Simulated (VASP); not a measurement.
# SnTe (Fm-3m) in VASP: a series of runs

SnTe is run at these levels: PBE; tasks: single point.

All numbers are computed with VASP 6.6.1; they aren't measurements. Logs are shortened: lines on timing, memory, paths and dates and some standing lists are left out, and cuts for length are marked.

## 1. The cell of the first run

The structure is cubic, space group Fm-3m (No. 225). The conventional cell has a = 6.313 Å, b = 6.313 Å, c = 6.313 Å, α = 90.00°, β = 90.00°, γ = 90.00°. Sn (site symmetry m-3m) has 6 Te at 3.16 Å within 4.2 Å. Te (site symmetry m-3m) has 6 Sn at 3.16 Å within 4.2 Å.

## 2. Single point, PBE

The input, INCAR:

```
PREC     = Accurate       # precision mode
ENCUT    = 500            # plane-wave cutoff, eV
EDIFF    = 1E-6           # SCF threshold, eV
ISMEAR   = 0              # smearing method
SIGMA    = 0.05           # smearing width, eV
LREAL    = False          # projectors in reciprocal space
LASPH    = True           # aspherical terms in the spheres
NELM     = 120            # most SCF steps
ALGO     = Normal         # electronic algorithm
ISIF     = 2              # what is computed and relaxed
LWAVE    = False          # write WAVECAR
LCHARG   = True           # write CHGCAR
GGA      = PE             # functional
LELF     = True           # ELF
LVHAR    = True         
NBANDS   = 17             # bands
GGA_COMPAT= False
```

The input, KPOINTS:

```
Automatic mesh
0
Gamma
  9 9 9
```

The input, POSCAR:

```
SnTe
1.0
    0.0000000000      3.1565012282      3.1565012282
    3.1565012282      0.0000000000      3.1565012282
    3.1565012282      3.1565012282      0.0000000000
Sn Te
1 1
Direct
    0.5000000000      0.5000000000      0.5000000000
    0.0000000000      0.0000000000      0.0000000000
```

Potentials or basis: VASP PAW PBE potentials, release 64 (Sn_d, Te).

Command:

```bash
cat potpaw_PBE.64/Sn_d/POTCAR potpaw_PBE.64/Te/POTCAR > POTCAR
mpirun -np 1 vasp_std > vasp.out
```

OUTCAR:

```text
PREC = Accurate
   ENCUT = 500
   EDIFF = 1E-6
   ISMEAR = 0
   LREAL = False
   LASPH = True
   NELM = 120
   ISIF = 2
   GGA = PE

 ion  position               nearest neighbor table
   1  0.500  0.500  0.500-   2 3.16   2 3.16   2 3.16   2 3.16   2 3.16   2 3.16
   2  0.000  0.000  0.000-   1 3.16   1 3.16   1 3.16   1 3.16   1 3.16   1 3.16

  LATTYP: Found a face centered cubic cell.
 ALAT       =     6.3130024564

  Lattice vectors:

 A1 = (   0.0000000000,   3.1565012282,   3.1565012282)
 A2 = (   3.1565012282,   0.0000000000,   3.1565012282)
 A3 = (   3.1565012282,   3.1565012282,   0.0000000000)

Analysis of symmetry for initial positions (statically):
=====================================================================
 Subroutine PRICEL returns:
 Original cell was already a primitive cell.

 Routine SETGRP: Setting up the symmetry group for a
 face centered cubic supercell.

 Subroutine GETGRP returns: Found 48 space group operations
 (whereof 48 operations were pure point group operations)
 out of a pool of 48 trial point group operations.

The static configuration has the point symmetry O_h .

Analysis of symmetry for dynamics (positions and initial velocities):
=====================================================================
 Subroutine PRICEL returns:
 Original cell was already a primitive cell.

 Routine SETGRP: Setting up the symmetry group for a
 face centered cubic supercell.

 Subroutine GETGRP returns: Found 48 space group operations
 (whereof 48 operations were pure point group operations)
 out of a pool of 48 trial point group operations.

The dynamic configuration has the point symmetry O_h .

 Subroutine INISYM returns: Found 48 space group operations
 (whereof 48 operations are pure point group operations),
 and found     1 'primitive' translations

----------------------------------------------------------------------------------------

                                     Primitive cell

  volume of cell :      62.8996

  direct lattice vectors                    reciprocal lattice vectors
     0.000000000  3.156501228  3.156501228    -0.158403233  0.158403233  0.158403233
     3.156501228  0.000000000  3.156501228     0.158403233 -0.158403233  0.158403233
     3.156501228  3.156501228  0.000000000     0.158403233  0.158403233 -0.158403233

  length of vectors
     4.463966847  4.463966847  4.463966847     0.274362448  0.274362448  0.274362448

  position of ions in fractional coordinates (direct lattice)
     0.500000000  0.500000000  0.500000000
     0.000000000  0.000000000  0.000000000

  ion indices of the primitive-cell ions
   primitive index   ion index
                 1           1
                 2           2

----------------------------------------------------------------------------------------

 KPOINTS: Automatic mesh

Automatic generation of k-mesh.
 Grid dimensions read from file:
 generate k-points for:    9    9    9

 Generating k-lattice:

  Cartesian coordinates                     Fractional coordinates (reciprocal lattice)
    -0.017600359  0.017600359  0.017600359     0.111111111  0.000000000  0.000000000
     0.017600359 -0.017600359  0.017600359     0.000000000  0.111111111  0.000000000
     0.017600359  0.017600359 -0.017600359     0.000000000  0.000000000  0.111111111

  Length of vectors
     0.030484716  0.030484716  0.030484716

  Shift w.r.t. Gamma in fractional coordinates (k-lattice)
     0.000000000  0.000000000  0.000000000

 Subroutine IBZKPT returns following result:
 ===========================================

 Found     35 irreducible k-points:

 Following reciprocal coordinates:
            Coordinates               Weight
  0.000000  0.000000  0.000000      1.000000
  0.111111  0.000000  0.000000      8.000000
  0.222222  0.000000  0.000000      8.000000
  0.333333  0.000000  0.000000      8.000000
  0.444444  0.000000  0.000000      8.000000
  0.111111  0.111111  0.000000      6.000000
[... 16 lines left out ...]
 -0.333333  0.333333  0.000000     12.000000
  0.444444  0.444444  0.000000      6.000000
 [... further k-points ...]
   k-points           NKPTS =     35   k-points in BZ     NKDIM =     35   number of bands    NBANDS=     17
   number of dos      NEDOS =    301   number of ions     NIONS =      2
   total plane-waves  NPLWV =  46656
   dimension x,y,z NGX =    36 NGY =   36 NGZ =   36
   dimension x,y,z NGXF=    72 NGYF=   72 NGZF=   72
   ions per type =               1   1
   NGX,Y,Z   is equivalent  to a cutoff of  13.41, 13.41, 13.41 a.u.
   NGXF,Y,Z  is equivalent  to a cutoff of  26.81, 26.81, 26.81 a.u.
 SYSTEM =  unknown system
   PREC   = accura    normal or accurate (medium, high low for compatibility)
   ISTART =      0    job   : 0-new  1-cont  2-samecut
   ICHARG =      2    charge: 1-file 2-atom 10-const
   ISPIN  =      1    spin polarized calculation?
   LNONCOLLINEAR =      F non collinear calculations
   LSORBIT =      F    spin-orbit coupling
   LASPH  =      T    aspherical Exc in radial PAW
   ENCUT  =  500.0 eV  36.75 Ry    6.06 a.u.   8.14  8.14  8.14*2*pi/ulx,y,z
   NELM   =    120;   NELMIN=  2; NELMDL= -5     # of ELM steps
   EDIFF  = 0.1E-05   stopping-criterion for ELM
   LREAL  =      F    real-space projection
   EDIFFG = 0.1E-04   stopping-criterion for IOM
   NSW    =      0    number of steps for IOM
   IBRION =     -1    ionic relax: 0-MD 1-quasi-New 2-CG
   NFREE  =      0    steps in history (QN), initial steepest desc. (CG)
   ISIF   =      2    stress and relaxation
   ISYM   =      2    0-nonsym 1-usesym 2-fastsym
   POTIM  = 0.5000    time-step for ionic-motion
   TEBEG  =    0.0;   TEEND  =   0.0 temperature during run
   PSTRESS=    0.0 pullay stress
   NELECT =      20.0000    total number of electrons
   NUPDOWN=      -1.0000    fix difference up-down
   EMIN   =  10.00;   EMAX   =-10.00  energy-range for DOS
   EFERMI =   0.00;   METHOD = LEGACY
   ISMEAR =     0;   SIGMA  =   0.05  broadening in eV -4-tet -1-fermi 0-gaus
   EFERMI_NEDOS =   21; number of points for ismear=-14 and -15
   IALGO  =     38    algorithm
   IMIX   =      4    mixing-type and parameters
     AMIX     =   0.40;   BMIX     =  1.00
     AMIX_MAG =   1.60;   BMIX_MAG =  1.00
  volume/ion in A,a.u.               =      31.45       212.23
  Fermi-wavevector in a.u.,A,eV,Ry     =   1.117383  2.111548 16.987494  1.248546
  Thomas-Fermi vector in A             =   2.254006
   LORBIT       =      0    0 simple, 1 ext, 2 COOP (PROOUT), +10 PAW based schemes
   GGA     = PE    functional components
   LHFCALC =     F    Hartree Fock is set to
   AEXX    =    0.0000 exact exchange contribution
   IVDW    =     0    specifies the selected vdW correction
   LEPSILON=     F    determine dielectric tensor
   LRPA    =     F    only Hartree local field effects (RPA)
 non-spin polarized calculation
 Gauss-broadening in eV      SIGMA  =   0.05
  energy-cutoff  :      500.00
  volume of cell :       62.90
 maximum number of plane-waves:      1639
 NGX is ok and might be reduce to    36

 number of electron      19.9999999 magnetization

 Free energy of the ion-electron system (eV)
  ---------------------------------------------------
  ext. energy  EPLUGINS =         0.00000000
  ---------------------------------------------------
  free energy    TOTEN  =        -7.54896696 eV

  energy without entropy =       -7.54896696  energy(sigma->0) =       -7.54896696

 E-fermi :   6.9151     XC(G=0):  -9.4704

 val. band max:        6.7070067195   @ k =   0.4444   0.0000   0.0000
 cond. band min:       7.2209191810   @ k =   0.4444   0.0000   0.0000
 fundamental gap:      0.5139124614
 Fermi energy:         6.9151325626

 k-point     1 :       0.0000    0.0000    0.0000
  band No.  band energies     occupation
      1     -15.0089      2.00000
      2     -15.0089      2.00000
      3     -15.0034      2.00000
      4     -15.0034      2.00000
      5     -15.0034      2.00000
      6      -5.8745      2.00000
[... 9 lines left out ...]
     16      11.6504      0.00000
     17      13.7298      0.00000

 k-point     2 :       0.1111    0.0000    0.0000
  band No.  band energies     occupation
      1     -15.0093      2.00000
      2     -15.0093      2.00000
      3     -15.0031      2.00000
      4     -15.0027      2.00000
      5     -15.0027      2.00000
      6      -5.7711      2.00000
[... 9 lines left out ...]
     16      11.9058      0.00000
     17      14.5164      0.00000

 k-point     3 :       0.2222    0.0000    0.0000
  band No.  band energies     occupation
      1     -15.0107      2.00000
      2     -15.0107      2.00000
      3     -15.0027      2.00000
      4     -15.0007      2.00000
      5     -15.0007      2.00000
      6      -5.4755      2.00000
[... 9 lines left out ...]
     16      12.6137      0.00000
     17      16.1893      0.00000

 k-point     4 :       0.3333    0.0000    0.0000
  band No.  band energies     occupation
      1     -15.0125      2.00000
      2     -15.0125      2.00000
      3     -15.0022      2.00000
      4     -14.9983      2.00000
      5     -14.9983      2.00000
      6      -5.0486      2.00000
[... 9 lines left out ...]
     16      13.7220      0.00000
     17      17.5633      0.00000
[... 343 lines left out ...]
      1     -15.0218      2.00000
      2     -15.0074      2.00000
      3     -15.0040      2.00000
      4     -14.9952      2.00000
      5     -14.9941      2.00000
      6      -4.3177      2.00000
[... 9 lines left out ...]
     16      15.7353      0.00000
     17      17.8255      0.00000

 k-point    23 :      -0.3333    0.3333    0.0000
  band No.  band energies     occupation
      1     -15.0189      2.00000
      2     -15.0098      2.00000
      3     -15.0012      2.00000
      4     -14.9972      2.00000
      5     -14.9953      2.00000
      6      -4.3283      2.00000
[... 9 lines left out ...]
     16      14.5388      0.00000
     17      16.8309      0.00000

 k-point    24 :       0.4444    0.4444    0.0000
  band No.  band energies     occupation
      1     -15.0252      2.00000
      2     -15.0069      2.00000
      3     -15.0044      2.00000
      4     -14.9931      2.00000
      5     -14.9931      2.00000
      6      -4.3767      2.00000
[... 9 lines left out ...]
     16      17.0049      0.00000
     17      17.9451      0.00000

 [... further k-points ...]

------------------------ aborting loop because EDIFF is reached ----------------------------------------

  FORCE on cell =-STRESS in cart. coord.  units (eV):
  Direction    XX          YY          ZZ          XY          YZ          ZX
  --------------------------------------------------------------------------------------
  -------------------------------------------------------------------------------------
  Total        0.7669137      0.7669137      0.7669137     -0.0000000      0.0000000      0.0000000
  in kB       19.5348110     19.5348110     19.5348110     -0.0000000      0.0000000      0.0000000
  external PRESSURE =      19.5348110 kB  Pullay stress =       0.0000000 kB

 VOLUME and BASIS-vectors are now :
 -----------------------------------------------------------------------------
  energy-cutoff  :      500.00
  volume of cell :       62.90
      direct lattice vectors                 reciprocal lattice vectors
     0.000000000  3.156501228  3.156501228    -0.158403233  0.158403233  0.158403233
     3.156501228  0.000000000  3.156501228     0.158403233 -0.158403233  0.158403233
     3.156501228  3.156501228  0.000000000     0.158403233  0.158403233 -0.158403233

 POSITION                                       TOTAL-FORCE (eV/Angst)
 -----------------------------------------------------------------------------------
      3.15650      3.15650      3.15650        -0.000000      0.000000      0.000000
      0.00000      0.00000      0.00000         0.000000     -0.000000     -0.000000
 -----------------------------------------------------------------------------------
    total drift:                                0.000000      0.000000      0.000000

  FREE ENERGIE OF THE ION-ELECTRON SYSTEM (eV)
  ---------------------------------------------------
  free  energy   TOTEN  =        -7.5489669571 eV

  energy  without entropy=       -7.5489669571  energy(sigma->0) =       -7.54896696
```

It took 37 s on 1 thread of Intel Xeon (Emerald Rapids), shared host; peak memory 0.22 GiB.

Results:

* Free energy: -7.5490 eV
* Pressure: 2.0 GPa

Levels at points of the mesh, in eV from the Fermi level:
```tsv
k point	band 6	band 7	band 8	band 9	band 10	band 11	band 12	band 13	band 14	band 15
(0.00, 0.00, 0.00)	-12.79	-4.72	-2.16	-2.16	-2.16	3.31	3.31	3.31	4.74	4.74
```

Caveat: this odd mesh misses L, so gap, dielectric constants and Born charges aren't listed; spin-orbit coupling is left out, which moves the levels of the heavy elements.

## 3. Single point, PBE, non-collinear spin, zero start, spin-orbit coupling

The input, INCAR:

```
SYSTEM = SnTe
PREC = Accurate
ENCUT = 500
EDIFF = 1E-6
ISMEAR = 1
SIGMA = 0.15
LREAL = .FALSE.
LASPH = .TRUE.
NELM = 200
ALGO = Normal
ISIF = 2
LWAVE = .FALSE.
LCHARG = .FALSE.
MAGMOM = 0 0 0 0 0 0
LORBIT = 11
LSORBIT = .TRUE.
GGA_COMPAT = .FALSE.
LORBMOM = .TRUE.
GGA = PE
NBANDS = 32
```

The input, KPOINTS:

```
Automatic mesh
0
G
  6 6 6
  0 0 0
```

POSCAR is that of step 2.

Potentials or basis: VASP PAW PBE potentials, release 64 (Sn_d, Te).

Command:

```bash
cat potpaw_PBE.64/Sn_d/POTCAR potpaw_PBE.64/Te/POTCAR > POTCAR
mpirun -np 1 vasp_ncl > vasp.out
```

Run time: 1.8 min. Hardware: 1 thread of Intel Xeon 8481C, shared host; peak memory 0.39 GiB.

Results (log left out):

```yaml
Free_energy: -7.6951 eV
Pressure: 2.0 GPa
Net_moment: 0.00 μB per cell
Valence_electrons_inside_the_program's_atomic_spheres: Sn 12.09; Te 3.38
```

Moments on the atoms (μB; x, y, z):
```
Sn  0.00 0.00 0.00
Te  0.00 0.00 0.00
```
